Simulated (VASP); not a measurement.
Wanted: the native input for a VASP 6.6.1 run.

```
Task                   : relaxation of cell and atoms
Functional             : LDA
Potentials or basis    : VASP PAW LDA potentials, release 64 (K_sv, Mg_sv, F)
Cutoff                 : 840 eV
k mesh                 : 6 × 6 × 6
Occupations            : gaussian, width 0.02 eV
Spin                   : no spin polarisation
Dipole correction      : no
Further INCAR settings : ALGO = Normal; EDIFF = 1e-07; IBRION = 2; EDIFFG = -0.005; NSW = 70; ISIF = 3
```

The structure of KMgF3 lies in POSCAR:

```
KMgF3
1.0
    4.0541864042      0.0000000000      0.0000000000
    0.0000000000      4.0541864042      0.0000000000
    0.0000000000      0.0000000000      4.0541864042
K Mg F
1 1 3
Direct
    0.5000000000      0.5000000000      0.5000000000
    0.0000000000      0.0000000000      0.0000000000
    0.5000000000      0.0000000000      0.0000000000
    0.0000000000      0.5000000000      0.0000000000
    0.0000000000      0.0000000000      0.5000000000
```

These files were run (other wordings do the same):

INCAR

```
  PREC = Accurate
  ENCUT = 840
  EDIFF = 1E-7
  ISMEAR = 0
  SIGMA = 0.02
  LREAL = F
  LASPH = T
  NELM = 120
  ALGO = Normal
  ISIF = 3
  LWAVE = F
  LCHARG = F
  IBRION = 2
  NSW = 70
  EDIFFG = -0.005
  GGA_COMPAT = F
  NELMIN = 4
```

KPOINTS

```
Automatic mesh
0
Gamma
  6 6 6
```

Potentials or basis: VASP PAW LDA potentials, release 64 (K_sv, Mg_sv, F).

The run is started by

```sh
$ cat potpaw_LDA.64/K_sv/POTCAR potpaw_LDA.64/Mg_sv/POTCAR potpaw_LDA.64/F/POTCAR > POTCAR
$ mpirun -np 1 vasp_std > vasp.out
```

Results of the run:

```json
{"Relaxed volume": "12.02 Å³/atom", "Relaxed cell": "a = 3.917 Å, b = 3.917 Å, c = 3.917 Å, α = 90.00°, β = 90.00°, γ = 90.00°", "Space group after relaxing (to 0.1 Å)": "Pm-3m (No. 221)", "Energy gained by relaxing": "32.4 meV/atom", "Ionic steps": "3", "Pressure after relaxing": "0.0 GPa", "Band gap on the k mesh": "7.38 eV (least direct gap 7.70 eV)"}
```

Wall time 2.4 min on 1 thread of Intel(R) Xeon(R) Platinum 8259CL CPU @ 2.50GHz (Skylake/Cascade Lake), on a shared host, peak memory 0.23 GiB.
